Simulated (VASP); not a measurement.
Runs of VASP 6.6.1 on BiTe. It takes space group Fm-3m (No. 225, cubic). The conventional cell has a = 6.470 Å, b = 6.470 Å, c = 6.470 Å, α = 90.00°, β = 90.00°, γ = 90.00°. Bi (site symmetry m-3m) has 6 Te at 3.23 Å within 4.3 Å. Within 4.3 Å of Te (site symmetry m-3m) lie 6 Bi at 3.23 Å. 

```csv
level,potentials or basis,gap on the mesh (eV),pressure (GPa)
RPBE,"VASP PAW PBE potentials, release 64 (Bi_d, Te)",none,(a)
PBEsol,"VASP PAW PBE potentials, release 64 (Bi_d, Te)",none,-1.6
revPBE,"VASP PAW PBE potentials, release 64 (Bi_d, Te)",none,1.8
LDA,"VASP PAW LDA potentials, release 64 (Bi_d, Te)",none,-2.6
```

Alike in all rows: task single point; no spin polarisation; cell as given; k mesh 7 × 7 × 7; cutoff (eV) 500; smearing fermi-dirac 0.1 eV.

**Question.** Fill in the values left out.

**Answer.** (a) 2.2.

Caveats: spin-orbit coupling is left out, which moves the levels of the heavy elements; an odd number of electrons without spin polarisation forces a metal; a magnetic or distorted state may lie lower; the PAW data sets were made with another functional, which shifts forces and pressure a little (at least some runs).

A k mesh can miss the band edges, and the runs leave out spin-orbit coupling on Bi, Te.

A gap of «none» marks levels without a gap at the run's occupations.

Wall-clock times with 2 atoms in the input: PBEsol single point, 14 s; revPBE single point, 28 s; LDA single point, 28 s; RPBE single point, 39 s. They ran on one MPI rank of Intel Xeon (Emerald Rapids) or Intel Xeon 8481C. Launch command: `mpirun -np 1 vasp_std > vasp.out`. The times give a sense of scale, and aren't a controlled comparison. The hosts were shared with other jobs, which can slow a run.
